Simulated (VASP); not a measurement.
Write the native input for VASP 6.6.1 that does the following.

| Quantity | Value |
| --- | --- |
| Task | single point |
| Functional | PBE |
| Potentials or basis | VASP PAW PBE potentials, release 64 (Ho_3, Te, I), 4f in core |
| Cutoff | 500 eV |
| k mesh | 6 × 6 × 4 |
| Occupations | gaussian, width 0.1 eV |
| Spin | no spin polarisation |
| Dipole correction | no |
| Further INCAR settings | ALGO = Normal; EDIFF = 1e-06; NBANDS = 18 |

The structure of HoTeI lies in POSCAR:

```
HoTeI
1.0
    4.7765869700      0.0000000000      0.0000000000
   -2.3882934900      4.1366456600      0.0000000000
    0.0000000000      0.0000000000      5.2623301800
Ho Te I
1 1 1
Direct
    0.6666666700      0.3333333300      0.0000000000
    0.0000000000      0.0000000000      0.5000000000
    0.3333333300      0.6666666700      0.5000000000
```

The cell was generated, and may not be a known phase.

One way to write it, as run:

INCAR

```
SYSTEM = HoTeI
ALGO     = Normal         ! electronic algorithm
EDIFF    = 1E-6           ! SCF threshold, eV
ENCUT    = 500            ! plane-wave cutoff, eV
GGA      = PE             ! functional
GGA_COMPAT= .False.      
ISIF     = 2              ! what is computed and relaxed
ISMEAR   = 0              ! smearing method
LASPH    = .True.         ! aspherical terms in the spheres
LCHARG   = .True.         ! write CHGCAR
LELF     = .True.         ! ELF
LMAXMIX  = 6              ! l up to which the mixer works
LREAL    = .False.        ! projectors in reciprocal space
LVHAR    = .True.       
LWAVE    = .False.        ! write WAVECAR
NBANDS   = 18             ! bands
NELM     = 200            ! most SCF steps
PREC     = Accurate       ! precision mode
SIGMA    = 0.1            ! smearing width, eV
```

KPOINTS

```
k-points
0
Gamma
  6 6 4
  0 0 0
```

Potentials or basis: VASP PAW PBE potentials, release 64 (Ho_3, Te, I), 4f in core.

The run is started by

```sh
$ cat potpaw_PBE.64/Ho_3/POTCAR potpaw_PBE.64/Te/POTCAR potpaw_PBE.64/I/POTCAR > POTCAR
$ mpirun -np 1 vasp_std > vasp.out
```

Results of the run:

```
Pressure               : 7.3 GPa
Band gap on the k mesh : zero (bands 11 and 12 overlap by 1.57 eV)
```

Caveat: the stress differs along the axes, from -7 to 14 GPa; spin-orbit coupling is left out, which moves the levels of the heavy elements; the 4f electrons are frozen in the core, so they carry no moment and show no levels; the run has no spin polarisation.

It took 23 s on 1 thread of AMD EPYC 9R45 96-Core Processor (Zen 5), with other jobs on the host, peak memory 0.21 GiB.
